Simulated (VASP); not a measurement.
# Al2Cu (Immm) in VASP: further runs

Runs on Al2Cu. Level: PBEsol. Tasks: single point.

Everything below comes from runs of VASP 6.6.1. Logs are shortened: lines on timing, memory, paths and dates and some standing lists are left out, and cuts for length are marked.

## (1) The cell of the first run

The structure is orthorhombic, space group Immm (No. 71). Conventional cell: a = 4.049 Å, b = 4.211 Å, c = 5.641 Å, α = 90.00°, β = 90.00°, γ = 90.00°. Within 3.3 Å of Al (site symmetry mm2) lie 4 Cu at 2.48 to 2.53 Å and 6 Al at 2.79 to 2.92 Å. Cu (site symmetry mmm) has 8 Al at 2.48 to 2.53 Å within 3.3 Å.

## (2) Single point, PBEsol (uniaxial strain along a: +4.0 %, then relaxed in part)

INCAR

```
SYSTEM = Al2Cu
  PREC = Accurate
  ENCUT = 520
  EDIFF = 1E-6
  ISMEAR = 0
  SIGMA = 0.1
  LREAL = .FALSE.
  LASPH = .TRUE.
  NELM = 80
  ALGO = Fast
  ISIF = 2
  LWAVE = .FALSE.
  LCHARG = .FALSE.
  GGA = PS
  NBANDS = 26
```

KPOINTS

```
Automatic mesh
0
G
  10 10 6
  0 0 0
```

POSCAR

```
Al2Cu
1.0
    2.9777059703      2.9777059703      0.0000000000
   -2.8627693781      2.8627693781      0.0000000000
    0.0000000000      0.0000000000      5.6410692772
Al Cu
4 2
Direct
    0.5000000000      0.0000000000      0.2528702087
    0.0000000000      0.5000000000      0.2471297913
    0.0000000000      0.5000000000      0.7528702087
    0.5000000000      0.0000000000      0.7471297913
    0.0000000000      0.0000000000      0.5000000000
    0.5000000000      0.5000000000      0.0000000000
```

Potentials or basis: VASP PAW PBE potentials, release 64 (Al, Cu).

Command:

```bash
$ cat potpaw_PBE.64/Al/POTCAR potpaw_PBE.64/Cu/POTCAR > POTCAR
$ mpirun -np 1 vasp_std > vasp.out
```

OUTCAR:

```text
SYSTEM = Al2Cu
   PREC = Accurate
   ENCUT = 520
   EDIFF = 1E-6
   ISMEAR = 0
   LREAL = .FALSE.
   LASPH = .TRUE.
   NELM = 80
   ISIF = 2
   GGA = PS

 ion  position               nearest neighbor table
   1  0.500  0.000  0.253-   6 2.48   6 2.48   5 2.53   5 2.53   4 2.79   4 2.85   2 2.92   2 2.92
                             2 2.92   2 2.92
   2  0.000  0.500  0.247-   5 2.48   5 2.48   6 2.53   6 2.53   3 2.79   3 2.85   1 2.92   1 2.92
                             1 2.92   1 2.92
   3  0.000  0.500  0.753-   5 2.48   5 2.48   6 2.53   6 2.53   2 2.79   2 2.85   4 2.92   4 2.92
                             4 2.92   4 2.92
   4  0.500  0.000  0.747-   6 2.48   6 2.48   5 2.53   5 2.53   1 2.79   1 2.85   3 2.92   3 2.92
                             3 2.92   3 2.92
   5  0.000  0.000  0.500-   2 2.48   3 2.48   2 2.48   3 2.48   1 2.53   4 2.53   1 2.53   4 2.53

   6  0.500  0.500  0.000-   1 2.48   4 2.48   1 2.48   4 2.48   3 2.53   2 2.53   2 2.53   3 2.53

  LATTYP: Found a simple orthorhombic cell.
 ALAT       =     4.0485672805
 B/A-ratio  =     1.0401487431
 C/A-ratio  =     1.3933495201

  Lattice vectors:

 A1 = (   2.8627693781,  -2.8627693781,   0.0000000000)
 A2 = (   2.9777059703,   2.9777059703,   0.0000000000)
 A3 = (   0.0000000000,   0.0000000000,   5.6410692772)

Analysis of symmetry for initial positions (statically):
=====================================================================
 Subroutine PRICEL returns following result:

  LATTYP: Found a body centered orthorhombic cell.
 ALAT       =     4.0485672805
 B/A-ratio  =     1.0401487431
 C/A-ratio  =     1.3933495201

  Lattice vectors:

 A1 = (   2.9202376742,   0.0574682961,  -2.8205346386)
 A2 = (  -2.9202376742,  -0.0574682961,  -2.8205346386)
 A3 = (   0.0574682961,   2.9202376742,   2.8205346386)

   2 primitive cells build up your supercell.

 Routine SETGRP: Setting up the symmetry group for a
 simple orthorhombic supercell.

 Subroutine GETGRP returns: Found  8 space group operations
 (whereof  8 operations were pure point group operations)
 out of a pool of  8 trial point group operations.

The static configuration has the point symmetry D_2h.

Analysis of symmetry for dynamics (positions and initial velocities):
=====================================================================
 Subroutine PRICEL returns following result:

  LATTYP: Found a body centered orthorhombic cell.
 ALAT       =     4.0485672805
 B/A-ratio  =     1.0401487431
 C/A-ratio  =     1.3933495201

  Lattice vectors:

 A1 = (   2.9202376742,   0.0574682961,  -2.8205346386)
 A2 = (  -2.9202376742,  -0.0574682961,  -2.8205346386)
 A3 = (   0.0574682961,   2.9202376742,   2.8205346386)

   2 primitive cells build up your supercell.

 Routine SETGRP: Setting up the symmetry group for a
 simple orthorhombic supercell.

 Subroutine GETGRP returns: Found  8 space group operations
 (whereof  8 operations were pure point group operations)
 out of a pool of  8 trial point group operations.

The dynamic configuration has the point symmetry D_2h.

 Subroutine INISYM returns: Found  8 space group operations
 (whereof  8 operations are pure point group operations),
 and found     2 'primitive' translations

----------------------------------------------------------------------------------------

                                     Primitive cell

  volume of cell :      48.0872

  direct lattice vectors                    reciprocal lattice vectors
     2.920237674  0.057468296 -2.820534639     0.167914497  0.167914497 -0.177271356
    -2.920237674 -0.057468296 -2.820534639    -0.174656053  0.174656053 -0.177271356
     0.057468296  2.920237674  2.820534639    -0.006741556  0.342570550  0.000000000

  length of vectors
     4.060357906  4.060357906  4.060357906     0.296337123  0.304030603  0.342636878

  position of ions in fractional coordinates (direct lattice)
     0.247129791  0.747129791  0.500000000
     0.752870209  0.252870209  0.500000000
     0.500000000  0.500000000  0.000000000

  ion indices of the primitive-cell ions
   primitive index   ion index
                 1           1
                 2           4
                 3           5

----------------------------------------------------------------------------------------

 KPOINTS: Automatic mesh

Automatic generation of k-mesh.
 Grid dimensions read from file:
 generate k-points for:   10   10    6

 Generating k-lattice:

  Cartesian coordinates                     Fractional coordinates (reciprocal lattice)
     0.016791450  0.016791450  0.000000000     0.100000000  0.000000000  0.000000000
    -0.017465605  0.017465605  0.000000000     0.000000000  0.100000000  0.000000000
     0.000000000  0.000000000  0.029545226     0.000000000  0.000000000  0.166666667

  Length of vectors
     0.023746696  0.024700096  0.029545226

  Shift w.r.t. Gamma in fractional coordinates (k-lattice)
     0.000000000  0.000000000  0.000000000

 Subroutine IBZKPT returns following result:
 ===========================================

 Found    144 irreducible k-points:

 Following reciprocal coordinates:
            Coordinates               Weight
  0.000000  0.000000  0.000000      1.000000
  0.100000  0.000000  0.000000      2.000000
  0.200000  0.000000  0.000000      2.000000
  0.300000  0.000000  0.000000      2.000000
  0.400000  0.000000  0.000000      2.000000
  0.500000  0.000000  0.000000      1.000000
[... 16 lines left out ...]
  0.400000  0.300000  0.000000      4.000000
  0.500000  0.300000  0.000000      2.000000
 [... further k-points ...]
   k-points           NKPTS =    144   k-points in BZ     NKDIM =    144   number of bands    NBANDS=     26
   number of dos      NEDOS =    301   number of ions     NIONS =      6
   total plane-waves  NPLWV =  40320
   dimension x,y,z NGX =    32 NGY =   30 NGZ =   42
   dimension x,y,z NGXF=    64 NGYF=   60 NGZF=   84
   ions per type =               4   2
   NGX,Y,Z   is equivalent  to a cutoff of  12.63, 12.32, 12.38 a.u.
   NGXF,Y,Z  is equivalent  to a cutoff of  25.27, 24.64, 24.76 a.u.
 SYSTEM =  Al2Cu
   PREC   = accura    normal or accurate (medium, high low for compatibility)
   ISTART =      0    job   : 0-new  1-cont  2-samecut
   ICHARG =      2    charge: 1-file 2-atom 10-const
   ISPIN  =      1    spin polarized calculation?
   LNONCOLLINEAR =      F non collinear calculations
   LSORBIT =      F    spin-orbit coupling
   LASPH  =      T    aspherical Exc in radial PAW
   ENCUT  =  520.0 eV  38.22 Ry    6.18 a.u.   7.83  7.53 10.49*2*pi/ulx,y,z
   NELM   =     80;   NELMIN=  2; NELMDL= -5     # of ELM steps
   EDIFF  = 0.1E-05   stopping-criterion for ELM
   LREAL  =      F    real-space projection
[... 7 lines left out ...]
   TEBEG  =    0.0;   TEEND  =   0.0 temperature during run
   PSTRESS=    0.0 pullay stress
   NELECT =      34.0000    total number of electrons
   NUPDOWN=      -1.0000    fix difference up-down
   EMIN   =  10.00;   EMAX   =-10.00  energy-range for DOS
   EFERMI =   0.00;   METHOD = LEGACY
   ISMEAR =     0;   SIGMA  =   0.10  broadening in eV -4-tet -1-fermi 0-gaus
   EFERMI_NEDOS =   21; number of points for ismear=-14 and -15
   IALGO  =     68    algorithm
   IMIX   =      4    mixing-type and parameters
     AMIX     =   0.40;   BMIX     =  1.00
     AMIX_MAG =   1.60;   BMIX_MAG =  1.00
  volume/ion in A,a.u.               =      16.03       108.17
  Fermi-wavevector in a.u.,A,eV,Ry     =   1.157572  2.187493 18.231432  1.339972
  Thomas-Fermi vector in A             =   2.294182
   LORBIT       =      0    0 simple, 1 ext, 2 COOP (PROOUT), +10 PAW based schemes
   GGA     = PS    functional components
   LHFCALC =     F    Hartree Fock is set to
   AEXX    =    0.0000 exact exchange contribution
   IVDW    =     0    specifies the selected vdW correction
   LEPSILON=     F    determine dielectric tensor
   LRPA    =     F    only Hartree local field effects (RPA)
 non-spin polarized calculation
 RMM-DIIS sequential band-by-band and
 Gauss-broadening in eV      SIGMA  =   0.10
  energy-cutoff  :      520.00
  volume of cell :       96.17
 maximum number of plane-waves:      2622
 NGX is ok and might be reduce to    32

 number of electron      34.0000019 magnetization

 Free energy of the ion-electron system (eV)
  ---------------------------------------------------
  ext. energy  EPLUGINS =         0.00000000
  ---------------------------------------------------
  free energy    TOTEN  =       -25.97324364 eV

  energy without entropy =      -25.96536031  energy(sigma->0) =      -25.96930197

 E-fermi :   6.8864     XC(G=0): -10.5353

 val. band max:        6.8798318811   @ k =   0.0000   0.0000   0.1667
 cond. band min:       6.8886757837   @ k =   0.2000   0.1000   0.0000
 fundamental gap:      0.0088439026
 Fermi energy:         6.8863909749

 k-point     1 :       0.0000    0.0000    0.0000
  band No.  band energies     occupation
      1      -3.2941      2.00000
      2       1.0351      2.00000
      3       1.1138      2.00000
      4       1.6587      2.00000
      5       2.3046      2.00000
      6       2.3325      2.00000
[... 18 lines left out ...]
     25      13.3106      0.00000
     26      13.5234      0.00000

 k-point     2 :       0.1000    0.0000    0.0000
  band No.  band energies     occupation
      1      -3.2107      2.00000
      2       1.0804      2.00000
      3       1.1699      2.00000
      4       1.5997      2.00000
      5       2.3081      2.00000
      6       2.3144      2.00000
[... 18 lines left out ...]
     25      12.4605      0.00000
     26      12.8930      0.00000

 k-point     3 :       0.2000    0.0000    0.0000
  band No.  band energies     occupation
      1      -2.9615      2.00000
      2       1.0989      2.00000
      3       1.2081      2.00000
      4       1.5342      2.00000
      5       2.2373      2.00000
      6       2.3374      2.00000
[... 572 lines left out ...]
 k-point    23 :       0.4000    0.3000    0.0000
  band No.  band energies     occupation
      1      -1.1900      2.00000
      2       0.2994      2.00000
      3       1.6998      2.00000
      4       1.8472      2.00000
      5       1.9013      2.00000
      6       2.4008      2.00000
[... 18 lines left out ...]
     25      14.4825      0.00000
     26      15.9098      0.00000

 k-point    24 :       0.5000    0.3000    0.0000
  band No.  band energies     occupation
      1      -0.4931      2.00000
      2      -0.4931      2.00000
      3       1.8042      2.00000
      4       1.8042      2.00000
      5       2.1704      2.00000
      6       2.1704      2.00000
[... 18 lines left out ...]
     25      15.9955      0.00000
     26      15.9958      0.00000

 [... further k-points ...]

------------------------ aborting loop because EDIFF is reached ----------------------------------------

  FORCE on cell =-STRESS in cart. coord.  units (eV):
  Direction    XX          YY          ZZ          XY          YZ          ZX
  --------------------------------------------------------------------------------------
  -------------------------------------------------------------------------------------
  Total       -1.5192458     -1.5192458      0.4748192     -2.0364699      0.0000000      0.0000000
  in kB      -25.3092347    -25.3092347      7.9100500    -33.9257130      0.0000000      0.0000000
  external PRESSURE =     -14.2361398 kB  Pullay stress =       0.0000000 kB

 VOLUME and BASIS-vectors are now :
 -----------------------------------------------------------------------------
  energy-cutoff  :      520.00
  volume of cell :       96.17
      direct lattice vectors                 reciprocal lattice vectors
     2.977705970  2.977705970  0.000000000     0.167914497  0.167914497  0.000000000
    -2.862769378  2.862769378  0.000000000    -0.174656053  0.174656053  0.000000000
     0.000000000  0.000000000  5.641069277     0.000000000  0.000000000  0.177271356

 POSITION                                       TOTAL-FORCE (eV/Angst)
 -----------------------------------------------------------------------------------
      1.48885      1.48885      1.42646        -0.000000     -0.000000      0.006635
     -1.43138      1.43138      1.39408        -0.000000      0.000000     -0.006635
     -1.43138      1.43138      4.24699         0.000000     -0.000000      0.006635
      1.48885      1.48885      4.21461        -0.000000     -0.000000     -0.006635
      0.00000      0.00000      2.82053        -0.000000     -0.000000     -0.000000
      0.05747      2.92024      0.00000         0.000000      0.000000     -0.000000
 -----------------------------------------------------------------------------------
    total drift:                                0.000000     -0.000000     -0.000000

  FREE ENERGIE OF THE ION-ELECTRON SYSTEM (eV)
  ---------------------------------------------------
  free  energy   TOTEN  =       -25.9732436373 eV

  energy  without entropy=      -25.9653603081  energy(sigma->0) =      -25.96930197
```

Run time: 4.8 min. Hardware: 1 thread of Intel Xeon Platinum 8259CL at 2.50GHz (Skylake/Cascade Lake), shared host; peak memory 0.41 GiB.

Results:

- Free energy: -25.9732 eV
- Pressure: -1.4 GPa
- Largest force: 0.007 eV/Å
- Band gap on the k mesh: zero (bands 17 and 18 overlap by 4.03 eV)

Forces in eV/Å, atoms in the order of the input:
```
Al   0.000  0.000  0.007
Al   0.000  0.000 -0.007
Al   0.000  0.000  0.007
Al   0.000  0.000 -0.007
Cu   0.000  0.000  0.000
Cu   0.000  0.000  0.000
```

Levels at points of the mesh, in eV from the Fermi level:
```
           k point  band 14  band 15  band 16  band 17  band 18  band 19  band 20  band 21
(0.00, 0.00, 0.00)    -2.39    -1.85    -0.08     1.44     2.56     2.58     2.75     2.92
(0.50, 0.00, 0.00)    -2.87    -2.59    -2.59     0.34     0.34     2.40     2.40     4.67
(0.00, 0.50, 0.00)    -2.81    -2.48    -2.48    -0.01    -0.01     1.79     1.79     4.28
(0.50, 0.50, 0.00)    -3.76    -2.03    -2.03    -1.78    -1.78     0.42     0.42     1.55
(0.00, 0.00, 0.50)    -0.88    -0.39    -0.39    -0.24    -0.24     0.65     0.65     2.57
(0.50, 0.00, 0.50)    -3.91     0.65     0.65     0.75     0.75     2.93     2.93     3.07
(0.00, 0.50, 0.50)    -3.94     0.26     0.26     0.69     0.69     2.58     2.58     2.65
(0.50, 0.50, 0.50)    -3.62    -3.60    -3.60    -2.42    -2.42     4.28     4.28     4.34
```

Caveat: the cell differs from its parent crystal (uniaxial strain along a: +4.0 %, then relaxed in part); the PAW data sets were made with another functional, which shifts forces and pressure a little.

(Continued in part 2 of 2.)
